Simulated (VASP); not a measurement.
# CdF2 (Fm-3m) in VASP: further runs

CdF2 is run at these levels: PBE; tasks: single point, relaxation of cell and atoms.

Program: VASP 6.6.1. These are calculated values, not measurements. Logs are shortened: lines on timing, memory, paths and dates and some standing lists are left out, and cuts for length are marked.

### Step 1. The cell of the first run

The structure is cubic, space group Fm-3m (No. 225). Conventional cell: a = 5.481 Å, b = 5.481 Å, c = 5.481 Å, α = 90.00°, β = 90.00°, γ = 90.00°. Within 3.1 Å of Cd (site symmetry m-3m) lie 8 F at 2.37 Å. Within 3.1 Å of F (site symmetry -43m) lie 4 Cd at 2.37 Å and 6 F at 2.74 Å.

### Step 2. Single point, PBE

Contents of INCAR:

```
SYSTEM = CdF2
PREC = Accurate
ENCUT = 600
EDIFF = 1E-6
ISMEAR = 0
SIGMA = 0.02
LREAL = .FALSE.
LASPH = .TRUE.
NELM = 120
ALGO = Normal
ISIF = 2
LWAVE = .FALSE.
LCHARG = .FALSE.
GGA = PE
NBANDS = 20
GGA_COMPAT = .FALSE.
```

Contents of KPOINTS:

```
Automatic mesh
0
G
  8 8 8
  0 0 0
```

Contents of POSCAR:

```
CdF2
1.0
    0.0000000000      2.7407380295      2.7407380295
    2.7407380295      0.0000000000      2.7407380295
    2.7407380295      2.7407380295      0.0000000000
Cd F
1 2
Direct
    0.0000000000      0.0000000000      0.0000000000
    0.2500000000      0.2500000000      0.2500000000
    0.7500000000      0.7500000000      0.7500000000
```

Potentials or basis: VASP PAW PBE potentials, release 64 (Cd, F).

Launch:

```bash
> cat potpaw_PBE.64/Cd/POTCAR potpaw_PBE.64/F/POTCAR > POTCAR
> mpirun -np 1 vasp_std > vasp.out
```

OUTCAR:

```text
SYSTEM = CdF2
   PREC = Accurate
   ENCUT = 600
   EDIFF = 1E-6
   ISMEAR = 0
   LREAL = .FALSE.
   LASPH = .TRUE.
   NELM = 120
   ISIF = 2
   GGA = PE

 ion  position               nearest neighbor table
   1  0.000  0.000  0.000-   3 2.37   3 2.37   3 2.37   2 2.37   2 2.37   2 2.37   3 2.37   2 2.37

   2  0.250  0.250  0.250-   1 2.37   1 2.37   1 2.37   1 2.37
   3  0.750  0.750  0.750-   1 2.37   1 2.37   1 2.37   1 2.37

  LATTYP: Found a face centered cubic cell.
 ALAT       =     5.4814760590

  Lattice vectors:

 A1 = (   0.0000000000,   2.7407380295,   2.7407380295)
 A2 = (   2.7407380295,   0.0000000000,   2.7407380295)
 A3 = (   2.7407380295,   2.7407380295,   0.0000000000)

Analysis of symmetry for initial positions (statically):
=====================================================================
 Subroutine PRICEL returns:
 Original cell was already a primitive cell.

 Routine SETGRP: Setting up the symmetry group for a
 face centered cubic supercell.

 Subroutine GETGRP returns: Found 48 space group operations
 (whereof 48 operations were pure point group operations)
 out of a pool of 48 trial point group operations.

The static configuration has the point symmetry O_h .

Analysis of symmetry for dynamics (positions and initial velocities):
=====================================================================
 Subroutine PRICEL returns:
 Original cell was already a primitive cell.

 Routine SETGRP: Setting up the symmetry group for a
 face centered cubic supercell.

 Subroutine GETGRP returns: Found 48 space group operations
 (whereof 48 operations were pure point group operations)
 out of a pool of 48 trial point group operations.

The dynamic configuration has the point symmetry O_h .

 Subroutine INISYM returns: Found 48 space group operations
 (whereof 48 operations are pure point group operations),
 and found     1 'primitive' translations

----------------------------------------------------------------------------------------

                                     Primitive cell

  volume of cell :      41.1749

  direct lattice vectors                    reciprocal lattice vectors
     0.000000000  2.740738030  2.740738030    -0.182432613  0.182432613  0.182432613
     2.740738030  0.000000000  2.740738030     0.182432613 -0.182432613  0.182432613
     2.740738030  2.740738030  0.000000000     0.182432613  0.182432613 -0.182432613

  length of vectors
     3.875988892  3.875988892  3.875988892     0.315982555  0.315982555  0.315982555

  position of ions in fractional coordinates (direct lattice)
[... 81 lines left out ...]
   EDIFF  = 0.1E-05   stopping-criterion for ELM
   LREAL  =      F    real-space projection
   EDIFFG = 0.1E-04   stopping-criterion for IOM
   NSW    =      0    number of steps for IOM
   IBRION =     -1    ionic relax: 0-MD 1-quasi-New 2-CG
   NFREE  =      0    steps in history (QN), initial steepest desc. (CG)
   ISIF   =      2    stress and relaxation
   ISYM   =      2    0-nonsym 1-usesym 2-fastsym
   POTIM  = 0.5000    time-step for ionic-motion
   TEBEG  =    0.0;   TEEND  =   0.0 temperature during run
   PSTRESS=    0.0 pullay stress
   NELECT =      26.0000    total number of electrons
   NUPDOWN=      -1.0000    fix difference up-down
   EMIN   =  10.00;   EMAX   =-10.00  energy-range for DOS
   EFERMI =   0.00;   METHOD = LEGACY
   ISMEAR =     0;   SIGMA  =   0.02  broadening in eV -4-tet -1-fermi 0-gaus
   EFERMI_NEDOS =   21; number of points for ismear=-14 and -15
   IALGO  =     38    algorithm
   IMIX   =      4    mixing-type and parameters
     AMIX     =   0.40;   BMIX     =  1.00
     AMIX_MAG =   1.60;   BMIX_MAG =  1.00
  volume/ion in A,a.u.               =      13.72        92.62
  Fermi-wavevector in a.u.,A,eV,Ry     =   1.404500  2.654120 26.839129  1.972620
  Thomas-Fermi vector in A             =   2.527055
   LORBIT       =      0    0 simple, 1 ext, 2 COOP (PROOUT), +10 PAW based schemes
   GGA     = PE    functional components
   LHFCALC =     F    Hartree Fock is set to
   AEXX    =    0.0000 exact exchange contribution
   IVDW    =     0    specifies the selected vdW correction
   LEPSILON=     F    determine dielectric tensor
   LRPA    =     F    only Hartree local field effects (RPA)
 non-spin polarized calculation
 Gauss-broadening in eV      SIGMA  =   0.02
  energy-cutoff  :      600.00
  volume of cell :       41.17
 maximum number of plane-waves:      1387
   NGX = 15   NGY = 15   NGZ = 15

 number of electron      25.9999991 magnetization

 Free energy of the ion-electron system (eV)
  ---------------------------------------------------
  ext. energy  EPLUGINS =         0.00000000
  ---------------------------------------------------
  free energy    TOTEN  =       -10.90850062 eV

  energy without entropy =      -10.90850062  energy(sigma->0) =      -10.90850062

 E-fermi :  -1.4816     XC(G=0): -10.1340

 val. band max:       -1.6875202093   @ k =  -0.2500   0.5000   0.2500
 cond. band min:       1.1998397890   @ k =   0.0000   0.0000   0.0000
 fundamental gap:      2.8873599983
 Fermi energy:        -1.4815616361

 k-point     1 :       0.0000    0.0000    0.0000
  band No.  band energies     occupation
      1     -22.2205      2.00000
      2     -21.2519      2.00000
      3      -7.1669      2.00000
      4      -7.1669      2.00000
      5      -7.1669      2.00000
      6      -6.1719      2.00000
[... 541 lines left out ...]
     19      16.6538      0.00000
     20      20.1507      0.00000

 [... further k-points ...]

------------------------ aborting loop because EDIFF is reached ----------------------------------------

  FORCE on cell =-STRESS in cart. coord.  units (eV):
  Direction    XX          YY          ZZ          XY          YZ          ZX
  --------------------------------------------------------------------------------------
  -------------------------------------------------------------------------------------
  Total        0.0964225      0.0964225      0.0964225      0.0000000      0.0000000     -0.0000000
  in kB        3.7519459      3.7519459      3.7519459      0.0000000      0.0000000     -0.0000000
  external PRESSURE =       3.7519459 kB  Pullay stress =       0.0000000 kB

 VOLUME and BASIS-vectors are now :
 -----------------------------------------------------------------------------
  energy-cutoff  :      600.00
  volume of cell :       41.17
      direct lattice vectors                 reciprocal lattice vectors
     0.000000000  2.740738030  2.740738030    -0.182432613  0.182432613  0.182432613
     2.740738030  0.000000000  2.740738030     0.182432613 -0.182432613  0.182432613
     2.740738030  2.740738030  0.000000000     0.182432613  0.182432613 -0.182432613

 POSITION                                       TOTAL-FORCE (eV/Angst)
 -----------------------------------------------------------------------------------
      0.00000      0.00000      0.00000        -0.000000     -0.000000     -0.000000
      1.37037      1.37037      1.37037        -0.000000     -0.000000     -0.000000
      4.11111      4.11111      4.11111         0.000000      0.000000      0.000000
 -----------------------------------------------------------------------------------
    total drift:                                0.000000     -0.000000      0.000000

  FREE ENERGIE OF THE ION-ELECTRON SYSTEM (eV)
  ---------------------------------------------------
  free  energy   TOTEN  =       -10.9085006247 eV

  energy  without entropy=      -10.9085006247  energy(sigma->0) =      -10.90850062
```

OSZICAR:

```text
N       E                     dE             d eps       ncg     rms          rms(c)
DAV:   1     0.215522317355E+03    0.21552E+03   -0.16684E+04  1184   0.146E+03
DAV:   2    -0.269307730523E+01   -0.21822E+03   -0.20943E+03  1256   0.361E+02
DAV:   3    -0.126403769923E+02   -0.99473E+01   -0.99143E+01  1312   0.839E+01
DAV:   4    -0.126888656592E+02   -0.48489E-01   -0.48485E-01  1244   0.594E+00
DAV:   5    -0.126890455136E+02   -0.17985E-03   -0.17985E-03  1320   0.330E-01    0.962E+00
DAV:   6    -0.108823264331E+02    0.18067E+01   -0.41718E+00  1480   0.390E+01    0.688E+00
DAV:   7    -0.109278100134E+02   -0.45484E-01   -0.94228E-01  1184   0.878E+00    0.391E+00
DAV:   8    -0.109179802035E+02    0.98298E-02   -0.16187E-01  1200   0.364E+00    0.752E-01
DAV:   9    -0.109078072867E+02    0.10173E-01   -0.38884E-02  1388   0.226E+00    0.983E-02
DAV:  10    -0.109083674569E+02   -0.56017E-03   -0.30906E-03  1200   0.642E-01    0.127E-01
DAV:  11    -0.109084771404E+02   -0.10968E-03   -0.21106E-04  1252   0.151E-01    0.461E-02
DAV:  12    -0.109084989249E+02   -0.21785E-04   -0.69597E-05  1188   0.700E-02    0.194E-02
DAV:  13    -0.109085010060E+02   -0.20810E-05   -0.96806E-06  1244   0.254E-02    0.463E-03
DAV:  14    -0.109085006247E+02    0.38130E-06   -0.10791E-06   988   0.123E-02
   1 F= -.10908501E+02 E0= -.10908501E+02  d E =-.116296E-49
```

Run time: 29 s. Hardware: 1 thread of Intel Xeon 8481C, shared host; peak memory 0.18 GiB.

Results:

| Quantity | Value |
| --- | --- |
| Free energy | -10.9085 eV |
| Pressure | 0.4 GPa |
| Band gap on the k mesh | 2.89 eV (least direct gap 3.45 eV) |

Levels at points of the mesh, in eV from the valence-band top:
| k point | band 11 | band 12 | band 13 | band 14 | band 15 | band 16 |
| --- | --- | --- | --- | --- | --- | --- |
| (0.00, 0.00, 0.00) | -0.56 | -0.56 | -0.56 | 2.89 | 12.45 | 12.45 |
| (0.50, 0.00, 0.00) | -1.65 | -0.43 | -0.43 | 6.79 | 8.98 | 14.05 |
| (0.50, 0.50, 0.00) | -0.41 | -0.08 | -0.08 | 7.58 | 9.37 | 11.81 |

A k mesh can miss the band edges.

### Step 3. Relaxation of cell and atoms, PBE

Contents of INCAR:

```
PREC     = Accurate       # precision mode
ENCUT    = 600            # plane-wave cutoff, eV
EDIFF    = 1E-7           # SCF threshold, eV
ISMEAR   = 0              # smearing method
SIGMA    = 0.01           # smearing width, eV
LREAL    = F              # projectors in reciprocal space
LASPH    = T              # aspherical terms in the spheres
NELM     = 120            # most SCF steps
ALGO     = Normal         # electronic algorithm
ISIF     = 3              # what is computed and relaxed
LWAVE    = F              # write WAVECAR
LCHARG   = F              # write CHGCAR
GGA      = PE             # functional
IBRION   = 2              # ionic algorithm
NSW      = 80             # ionic steps
EDIFFG   = -0.001         # ionic threshold
GGA_COMPAT= F            
NELMIN   = 4
```

Contents of KPOINTS:

```
regular mesh
0
Gamma
  8 8 8
```

POSCAR is that of step 2.

Potentials or basis: VASP PAW PBE potentials, release 64 (Cd, F).

Launch:

```bash
> cat potpaw_PBE.64/Cd/POTCAR potpaw_PBE.64/F/POTCAR > POTCAR
> mpirun -np 1 vasp_std > vasp.out
```

Wall time 62 s (1 thread of Intel Xeon 8481C, shared host); peak memory 0.2 GiB.

It converged, with:

* Free energy: -10.9087 eV
* Relaxed volume: 13.78 Å³/atom
* Relaxed cell: a = 3.881 Å, b = 3.881 Å, c = 3.881 Å, α = 60.00°, β = 60.00°, γ = 60.00°
* Space group after relaxing (to 0.1 Å): Fm-3m (No. 225)
* Energy gained by relaxing: 0.1 meV/atom
* Ionic steps: 3
* Pressure after relaxing: 0.0 GPa
* Band gap on the k mesh: 2.87 eV (least direct gap 3.44 eV)

Step by step:
```tsv
step	energy change (eV)	largest force (eV/Å)	pressure (GPa)	volume (Å³)
1	0.0000	0.0000	0.36	41.17
2	-0.0002	0.0000	-0.06	41.36
3	-0.0002	0.0000	0.00	41.33
```

Final structure:
```
Cd F
1.0
     0.00000    2.74417    2.74417
     2.74417    0.00000    2.74417
     2.74417    2.74417    0.00000
Cd F
1 2
Direct
  0.00000 0.00000 0.00000
  0.25000 0.25000 0.25000
  0.75000 0.75000 0.75000
```

Levels at points of the mesh, in eV from the valence-band top:
| k point | band 10 | band 11 | band 12 | band 13 | band 14 | band 15 | band 16 | band 17 |
| --- | --- | --- | --- | --- | --- | --- | --- | --- |
| (0.00, 0.00, 0.00) | -0.84 | -0.56 | -0.56 | -0.56 | 2.87 | 12.43 | 12.43 | 12.43 |
| (0.50, 0.00, 0.00) | -1.64 | -1.64 | -0.43 | -0.43 | 6.76 | 8.97 | 14.02 | 14.02 |
| (0.50, 0.50, 0.00) | -2.68 | -0.40 | -0.08 | -0.08 | 7.55 | 9.35 | 11.80 | 13.79 |

### Step 4. Single point, PBE

Contents of INCAR:

```
SYSTEM = CdF2
PREC = Accurate
ENCUT = 600
EDIFF = 1E-6
ISMEAR = 0
SIGMA = 0.01
LREAL = .FALSE.
LASPH = .TRUE.
NELM = 120
ALGO = Normal
ISIF = 2
LWAVE = .FALSE.
LCHARG = .TRUE.
GGA = PE
LELF = .TRUE.
LVHAR = .TRUE.
NBANDS = 20
GGA_COMPAT = .FALSE.
```

Contents of KPOINTS:

```
Automatic mesh
0
G
  8 8 8
  0 0 0
```

POSCAR is that of step 3.

Launch:

```bash
> cat potpaw_PBE.64/Cd/POTCAR potpaw_PBE.64/F/POTCAR > POTCAR
> mpirun -np 1 vasp_std > vasp.out
```

It took 22 s on 1 thread of Intel Xeon (Emerald Rapids), shared host; peak memory 0.19 GiB.

It converged, with:

- Free energy: -10.9085 eV
- Pressure: 0.4 GPa
- Band gap on the k mesh: 2.89 eV (least direct gap 3.45 eV)

Levels at points of the mesh, in eV from the valence-band top:
```
           k point  band 10  band 11  band 12  band 13  band 14  band 15  band 16  band 17
(0.00, 0.00, 0.00)    -0.85    -0.56    -0.56    -0.56     2.89    12.45    12.45    12.45
(0.50, 0.00, 0.00)    -1.65    -1.65    -0.43    -0.43     6.79     8.98    14.05    14.05
(0.50, 0.50, 0.00)    -2.69    -0.41    -0.08    -0.08     7.58     9.37    11.81    13.82
```

### Step 5. Overview

```tsv
task	cell	smearing	gap on the mesh (eV)	pressure (GPa)
single point	a = 3.876 Å, angles 60.0°, 3 atoms	gaussian 0.02 eV	2.89	0.4
relaxation of cell and atoms	relaxed from a = 3.876 Å, angles 60.0°, 3 atoms	gaussian 0.01 eV	2.87	0.0
single point	a = 3.876 Å, angles 60.0°, 3 atoms	gaussian 0.01 eV	2.89	0.4
```

Alike in all rows: level PBE; potentials or basis VASP PAW PBE potentials, release 64 (Cd, F); no spin polarisation; k mesh 8 × 8 × 8; cutoff (eV) 600.

Absolute energies hang on the potentials; compare differences alone.
